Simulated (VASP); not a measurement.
# AlAs in VASP: relaxation of the atoms with PBE+D3(BJ)

Aim: the relaxation of the atoms of AlAs with PBE+D3(BJ).

Everything below comes from runs of VASP 6.6.1. Logs are shortened: lines on timing, memory, paths and dates and some standing lists are left out, and cuts for length are marked.

## 1. The cell of the first run

The cell holds a slab with vacuum, 16 atoms: a = 8.010 Å, b = 5.664 Å, c = 22.008 Å, α = 90.00°, β = 90.00°, γ = 90.00°.

## 2. Relaxation of the atoms, PBE+D3(BJ)

Input file INCAR:

```
ALGO     = Normal         # electronic algorithm
DIPOL    = 0.5 0.5 0.500
EDIFF    = 1E-6           # SCF threshold, eV
EDIFFG   = -0.03          # ionic threshold
ENCUT    = 520            # plane-wave cutoff, eV
GGA      = PE             # functional
IBRION   = 2              # ionic algorithm
IDIPOL   = 3            
ISIF     = 2              # what is computed and relaxed
ISMEAR   = 0              # smearing method
IVDW     = 12             # dispersion correction
KPAR     = 2            
LASPH    = True           # aspherical terms in the spheres
LCHARG   = False          # write CHGCAR
LDIPOL   = True         
LREAL    = Auto         
LWAVE    = False          # write WAVECAR
NELM     = 60             # most SCF steps
NSW      = 90             # ionic steps
PREC     = Accurate       # precision mode
SIGMA    = 0.05           # smearing width, eV
```

Input file KPOINTS:

```
k-points
0
Gamma
  2 3 1
```

Input file POSCAR:

```
AlAs
1.0
    8.0103882437      0.0000000000      0.0000000000
    0.0000000000      5.6641998470      0.0000000000
    0.0000000000      0.0000000000     22.0077911828
Al As
8 8
Selective dynamics
Direct
    0.2500000000      0.5000000000      0.3635076293  F F F
    0.7500000000      0.5000000000      0.3635076293  F F F
    0.5000000000      0.0000000000      0.4545025431  F F F
    0.0000000000      0.0000000000      0.4545025431  F F F
    0.7500000000      0.5000000000      0.5454974569  T T T
    0.2500000000      0.5000000000      0.5454974569  T T T
    0.0000000000      0.0000000000      0.6364923707  T T T
    0.5000000000      0.0000000000      0.6364923707  T T T
    0.5000000000      0.2500000000      0.3635076293  F F F
    0.0000000000      0.2500000000      0.3635076293  F F F
    0.7500000000      0.7500000000      0.4545025431  F F F
    0.2500000000      0.7500000000      0.4545025431  F F F
    0.0000000000      0.2500000000      0.5454974569  T T T
    0.5000000000      0.2500000000      0.5454974569  T T T
    0.2500000000      0.7500000000      0.6364923707  T T T
    0.7500000000      0.7500000000      0.6364923707  T T T
```

Potentials or basis: VASP PAW PBE potentials, release 64 (Al, As).

Launch:

```bash
$ cat potpaw_PBE.64/Al/POTCAR potpaw_PBE.64/As/POTCAR > POTCAR
$ mpirun -np 2 vasp_std > vasp.out
```

OUTCAR:

```text
EDIFF = 1E-6
   EDIFFG = -0.03
   ENCUT = 520
   GGA = PE
   IBRION = 2
   ISIF = 2
   ISMEAR = 0
   IVDW = 12
   LASPH = True
   LREAL = Auto
   NELM = 60
   NSW = 90
   PREC = Accurate
 IVDW          = 12

 ion  position               nearest neighbor table
   1  0.250  0.500  0.364-   9 2.45  10 2.45  12 2.45
   2  0.750  0.500  0.364-   9 2.45  10 2.45  11 2.45
   3  0.500  0.000  0.455-  11 2.45  12 2.45   9 2.45  14 2.45
   4  0.000  0.000  0.455-  11 2.45  12 2.45  10 2.45  13 2.45
   5  0.750  0.500  0.545-  13 2.45  14 2.45  16 2.45  11 2.45
   6  0.250  0.500  0.545-  13 2.45  14 2.45  15 2.45  12 2.45
   7  0.000  0.000  0.636-  15 2.45  16 2.45  13 2.45
   8  0.500  0.000  0.636-  15 2.45  16 2.45  14 2.45
   9  0.500  0.250  0.364-   1 2.45   2 2.45   3 2.45
  10  0.000  0.250  0.364-   1 2.45   2 2.45   4 2.45
  11  0.750  0.750  0.455-   3 2.45   4 2.45   2 2.45   5 2.45
  12  0.250  0.750  0.455-   3 2.45   4 2.45   1 2.45   6 2.45
  13  0.000  0.250  0.545-   5 2.45   6 2.45   7 2.45   4 2.45
  14  0.500  0.250  0.545-   5 2.45   6 2.45   8 2.45   3 2.45
  15  0.250  0.750  0.636-   7 2.45   8 2.45   6 2.45
  16  0.750  0.750  0.636-   7 2.45   8 2.45   5 2.45
[... 8 lines left out ...]
 A1 = (   0.0000000000,  -5.6641998470,   0.0000000000)
 A2 = (   8.0103882437,   0.0000000000,   0.0000000000)
 A3 = (   0.0000000000,   0.0000000000,  22.0077911828)

Analysis of symmetry for initial positions (statically):
=====================================================================
 Subroutine PRICEL returns following result:

  LATTYP: Found a simple orthorhombic cell.
 ALAT       =     4.0051941219
 B/A-ratio  =     1.4142135624
 C/A-ratio  =     5.4948126141
[... 12 lines left out ...]
 Subroutine GETGRP returns: Found  4 space group operations
 (whereof  2 operations were pure point group operations)
 out of a pool of  8 trial point group operations.

The static configuration has the point symmetry C_1h.
 The point group associated with its full space group is C_2v.

Analysis of symmetry for dynamics (positions and initial velocities):
=====================================================================
 Subroutine PRICEL returns following result:

  LATTYP: Found a simple orthorhombic cell.
 ALAT       =     4.0051941219
 B/A-ratio  =     1.4142135624
 C/A-ratio  =     5.4948126141
[... 12 lines left out ...]
 Subroutine GETGRP returns: Found  4 space group operations
 (whereof  2 operations were pure point group operations)
 out of a pool of  8 trial point group operations.

The dynamic configuration has the point symmetry C_1h.
 The point group associated with its full space group is C_2v.

Analysis of constrained symmetry for selective dynamics:
=====================================================================
 Subroutine PRICEL returns following result:

  LATTYP: Found a simple orthorhombic cell.
 ALAT       =     4.0051941219
 B/A-ratio  =     1.4142135624
 C/A-ratio  =     5.4948126141
[... 12 lines left out ...]
 Subroutine GETGRP returns: Found  2 space group operations
 (whereof  2 operations were pure point group operations)
 out of a pool of  8 trial point group operations.

The constrained configuration has the point symmetry C_1h.

 Subroutine INISYM returns: Found  2 space group operations
 (whereof  2 operations are pure point group operations),
 and found     2 'primitive' translations

----------------------------------------------------------------------------------------

                                     Primitive cell

  volume of cell :     499.2736

  direct lattice vectors                    reciprocal lattice vectors
     4.005194122  0.000000000  0.000000000     0.249675788  0.000000000  0.000000000
     0.000000000  5.664199847  0.000000000     0.000000000  0.176547443  0.000000000
     0.000000000  0.000000000 22.007791183     0.000000000  0.000000000  0.045438454

  length of vectors
     4.005194122  5.664199847 22.007791183     0.249675788  0.176547443  0.045438454

  position of ions in fractional coordinates (direct lattice)
     0.500000000  0.500000000  0.363507629
     1.000000000  0.000000000  0.454502543
     0.500000000  0.500000000  0.545497457
     0.000000000  0.000000000  0.636492371
     1.000000000  0.250000000  0.363507629
     0.500000000  0.750000000  0.454502543
     0.000000000  0.250000000  0.545497457
     0.500000000  0.750000000  0.636492371

  ion indices of the primitive-cell ions
   primitive index   ion index
                 1           1
                 2           3
                 3           6
                 4           7
                 5           9
                 6          12
                 7          13
                 8          15

----------------------------------------------------------------------------------------

 KPOINTS: k-points

Automatic generation of k-mesh.
 Grid dimensions read from file:
 generate k-points for:    2    3    1

 Generating k-lattice:

  Cartesian coordinates                     Fractional coordinates (reciprocal lattice)
     0.062418947  0.000000000  0.000000000     0.500000000  0.000000000  0.000000000
     0.000000000  0.058849148  0.000000000     0.000000000  0.333333333  0.000000000
     0.000000000  0.000000000  0.045438454     0.000000000  0.000000000  1.000000000

  Length of vectors
     0.062418947  0.058849148  0.045438454

  Shift w.r.t. Gamma in fractional coordinates (k-lattice)
     0.000000000  0.000000000  0.000000000

 Subroutine IBZKPT returns following result:
 ===========================================

 Found      4 irreducible k-points:

 Following reciprocal coordinates:
            Coordinates               Weight
  0.000000  0.000000  0.000000      1.000000
  0.500000  0.000000  0.000000      1.000000
  0.000000  0.333333  0.000000      2.000000
  0.500000  0.333333  0.000000      2.000000
   k-points           NKPTS =      4   k-points in BZ     NKDIM =      4   number of bands    NBANDS=     41
   number of dos      NEDOS =    301   number of ions     NIONS =     16
   total plane-waves  NPLWV = 423360
   dimension x,y,z NGX =    60 NGY =   42 NGZ =  168
   dimension x,y,z NGXF=   120 NGYF=   84 NGZF=  336
   ions per type =               8   8
   NGX,Y,Z   is equivalent  to a cutoff of  12.45, 12.33, 12.69 a.u.
   NGXF,Y,Z  is equivalent  to a cutoff of  24.90, 24.65, 25.38 a.u.
 SYSTEM =  unknown system
   PREC   = accura    normal or accurate (medium, high low for compatibility)
   ISTART =      0    job   : 0-new  1-cont  2-samecut
   ICHARG =      2    charge: 1-file 2-atom 10-const
   ISPIN  =      1    spin polarized calculation?
   LNONCOLLINEAR =      F non collinear calculations
   LSORBIT =      F    spin-orbit coupling
   LASPH  =      T    aspherical Exc in radial PAW
   ENCUT  =  520.0 eV  38.22 Ry    6.18 a.u.  14.89 10.53 40.92*2*pi/ulx,y,z
   NELM   =     60;   NELMIN=  2; NELMDL= -5     # of ELM steps
   EDIFF  = 0.1E-05   stopping-criterion for ELM
   LREAL  =      T    real-space projection
   EDIFFG = -.3E-01   stopping-criterion for IOM
   NSW    =     90    number of steps for IOM
   IBRION =      2    ionic relax: 0-MD 1-quasi-New 2-CG
   NFREE  =      1    steps in history (QN), initial steepest desc. (CG)
   ISIF   =      2    stress and relaxation
   ISYM   =      2    0-nonsym 1-usesym 2-fastsym
   POTIM  = 0.5000    time-step for ionic-motion
   TEBEG  =    0.0;   TEEND  =   0.0 temperature during run
   PSTRESS=    0.0 pullay stress
   NELECT =      64.0000    total number of electrons
   NUPDOWN=      -1.0000    fix difference up-down
   EMIN   =  10.00;   EMAX   =-10.00  energy-range for DOS
   EFERMI =   0.00;   METHOD = LEGACY
   ISMEAR =     0;   SIGMA  =   0.05  broadening in eV -4-tet -1-fermi 0-gaus
   EFERMI_NEDOS =   21; number of points for ismear=-14 and -15
   IALGO  =     38    algorithm
   IMIX   =      4    mixing-type and parameters
     AMIX     =   0.40;   BMIX     =  1.00
     AMIX_MAG =   1.60;   BMIX_MAG =  1.00
  volume/ion in A,a.u.               =      62.41       421.16
  Fermi-wavevector in a.u.,A,eV,Ry     =   0.655157  1.238067  5.840036  0.429231
  Thomas-Fermi vector in A             =   1.725943
   LORBIT       =      0    0 simple, 1 ext, 2 COOP (PROOUT), +10 PAW based schemes
   GGA     = PE    functional components
   LHFCALC =     F    Hartree Fock is set to
   AEXX    =    0.0000 exact exchange contribution
   IVDW    =    12    specifies the selected vdW correction
   LEPSILON=     F    determine dielectric tensor
   LRPA    =     F    only Hartree local field effects (RPA)
 conjugate gradient relaxation of ions
 non-spin polarized calculation
 Gauss-broadening in eV      SIGMA  =   0.05
  energy-cutoff  :      520.00
  volume of cell :      998.55
 maximum number of plane-waves:     26929
 NGX is ok and might be reduce to    60

 dipolmoment           0.000000      0.000000     -0.000001 electrons x Angstroem

--------------------------------------- Ionic step        1  -------------------------------------------

 number of electron      64.0000007 magnetization

 Free energy of the ion-electron system (eV)
  ---------------------------------------------------
  ext. energy  EPLUGINS =         0.00000000
  ---------------------------------------------------
  free energy    TOTEN  =       -68.19885650 eV

  energy without entropy =      -68.19885650  energy(sigma->0) =      -68.19885650

------------------------ aborting loop because EDIFF is reached ----------------------------------------

 Edisp (eV)   -3.60763

 E8    (eV) :    -1.6362
[... 147 lines left out ...]
  FREE ENERGIE OF THE ION-ELECTRON SYSTEM (eV)
  ---------------------------------------------------
  free  energy   TOTEN  =       -72.5312841959 eV

  energy  without entropy=      -72.5312841959  energy(sigma->0) =      -72.53128420

 vacuum level on the upper side and lower side of the slab       (xc-potential included)        -0.002        -0.293

[... ionic steps 4 to 22 ...]

--------------------------------------- Ionic step       23  -------------------------------------------

 number of electron      64.0000005 magnetization

------------------------ aborting loop because EDIFF is reached ----------------------------------------
[... 103 lines left out ...]
--------------------------------------- Ionic step       25  -------------------------------------------

 number of electron      64.0000005 magnetization

 dipolmoment           0.000000      0.000000      0.073558 electrons x Angstroem

 Free energy of the ion-electron system (eV)
  ---------------------------------------------------
  ext. energy  EPLUGINS =         0.00000000
  ---------------------------------------------------
  free energy    TOTEN  =       -69.44072583 eV

  energy without entropy =      -69.44072583  energy(sigma->0) =      -69.44072583

 E-fermi :  -1.4996     XC(G=0):  -3.9981

 val. band max:       -1.7480596596   @ k =   0.5000   0.3333   0.0000
 cond. band min:      -0.7279205352   @ k =   0.0000   0.0000   0.0000
 fundamental gap:      1.0201391244
 Fermi energy:        -1.4996383841

 k-point     1 :       0.0000    0.0000    0.0000
  band No.  band energies     occupation
      1     -13.3278      2.00000
      2     -12.4549      2.00000
      3     -12.1371      2.00000
      4     -12.0609      2.00000
      5     -11.6919      2.00000
      6     -11.4497      2.00000
[... 165 lines left out ...]
     40       1.9061      0.00000
     41       2.1495      0.00000

------------------------ aborting loop because EDIFF is reached ----------------------------------------

 vacuum level on the upper side and lower side of the slab       (xc-potential included)         0.012        -0.274

 Edisp (eV)   -3.61060

 E8    (eV) :    -1.6369

  FORCE on cell =-STRESS in cart. coord.  units (eV):
  Direction    XX          YY          ZZ          XY          YZ          ZX
  --------------------------------------------------------------------------------------
  -------------------------------------------------------------------------------------
  Total      -2.02510    -3.88082    -0.01366     0.00000     2.91828     0.00000
  in kB      -3.24930    -6.22681    -0.02192     0.00000     4.68240     0.00000
  external pressure =       -3.17 kB  Pullay stress =        0.00 kB
[... 31 lines left out ...]
  FREE ENERGIE OF THE ION-ELECTRON SYSTEM (eV)
  ---------------------------------------------------
  free  energy   TOTEN  =       -73.0513220018 eV

  energy  without entropy=      -73.0513220018  energy(sigma->0) =      -73.05132200

 reached required accuracy - stopping structural energy minimisation

 vacuum level on the upper side and lower side of the slab         3.280         2.986
```

Run time: 56 min. Hardware: 2 MPI ranks of Intel Xeon Platinum 8259CL at 2.50GHz (Skylake/Cascade Lake), shared host; peak memory 0.97 GiB.

What came out:

| Item | Value |
| --- | --- |
| Free energy | -73.0513 eV |
| Energy gained by relaxing | 77.8 meV/atom |
| Ionic steps | 25 |
| Band gap on the k mesh | 1.02 eV |
| Dispersion energy per atom | -0.226 eV |

Step by step:
```
step  energy change (eV)  largest force on free atoms (eV/Å)  pressure (GPa)
   1              0.0000                              1.5668           -0.35
   2             -0.3593                              1.2052           -0.30
   3             -0.7248                              1.0160           -0.22
   4             -0.7369                              1.1020           -0.22
   5             -1.0413                              0.6673           -0.35
   6             -1.1834                              0.2795           -0.50
   7             -1.1836                              0.2695           -0.51
   8             -1.2041                              0.1525           -0.48
   9             -1.2086                              0.1611           -0.47
  10             -1.2156                              0.1897           -0.45
  11             -1.2157                              0.1635           -0.45
  12             -1.2230                              0.1164           -0.42
  13             -1.2341                              0.1898           -0.33
  14             -1.2405                              0.0863           -0.30
  15             -1.2417                              0.0533           -0.29
  16             -1.2417                              0.0549           -0.29
  17             -1.2426                              0.0450           -0.29
  18             -1.2427                              0.0598           -0.29
  19             -1.2433                              0.0367           -0.30
  20             -1.2436                              0.0495           -0.31
  21             -1.2442                              0.0390           -0.31
  22             -1.2444                              0.0347           -0.31
  23             -1.2442                              0.0570           -0.31
  24             -1.2445                              0.0362           -0.31
  25             -1.2448                              0.0143           -0.32
```

Final structure:
```cif
data_structure
_symmetry_space_group_name_H-M 'P 1'
_symmetry_Int_Tables_number 1
_cell_length_a 8.0104
_cell_length_b 5.6642
_cell_length_c 22.0078
_cell_angle_alpha 90.000
_cell_angle_beta 90.000
_cell_angle_gamma 90.000
_cell_volume 998.55
loop_
_atom_site_label
_atom_site_type_symbol
_atom_site_fract_x
_atom_site_fract_y
_atom_site_fract_z
_atom_site_occupancy
Al1 Al 0.25000 0.50000 0.36351 1
Al2 Al 0.75000 0.50000 0.36351 1
Al3 Al 0.50000 0.00000 0.45450 1
Al4 Al 0.00000 0.00000 0.45450 1
Al5 Al 0.75000 0.50389 0.55008 1
Al6 Al 0.25000 0.50389 0.55008 1
Al7 Al 0.00000 0.92734 0.61557 1
Al8 Al 0.50000 0.92734 0.61557 1
As1 As 0.50000 0.25000 0.36351 1
As2 As 0.00000 0.25000 0.36351 1
As3 As 0.75000 0.75000 0.45450 1
As4 As 0.25000 0.75000 0.45450 1
As5 As 0.00000 0.25488 0.54571 1
As6 As 0.50000 0.25488 0.54571 1
As7 As 0.25000 0.71899 0.64730 1
As8 As 0.75000 0.71899 0.64730 1
```

Levels at points of the mesh, in eV from the valence-band top:
| k point | band 29 | band 30 | band 31 | band 32 | band 33 | band 34 | band 35 | band 36 |
| --- | --- | --- | --- | --- | --- | --- | --- | --- |
| (0.00, 0.00, 0.00) | -0.41 | -0.13 | -0.09 | -0.06 | 1.02 | 1.03 | 1.05 | 1.76 |
| (0.50, 0.00, 0.00) | -0.81 | -0.81 | -0.15 | -0.15 | 1.29 | 1.29 | 2.06 | 2.06 |
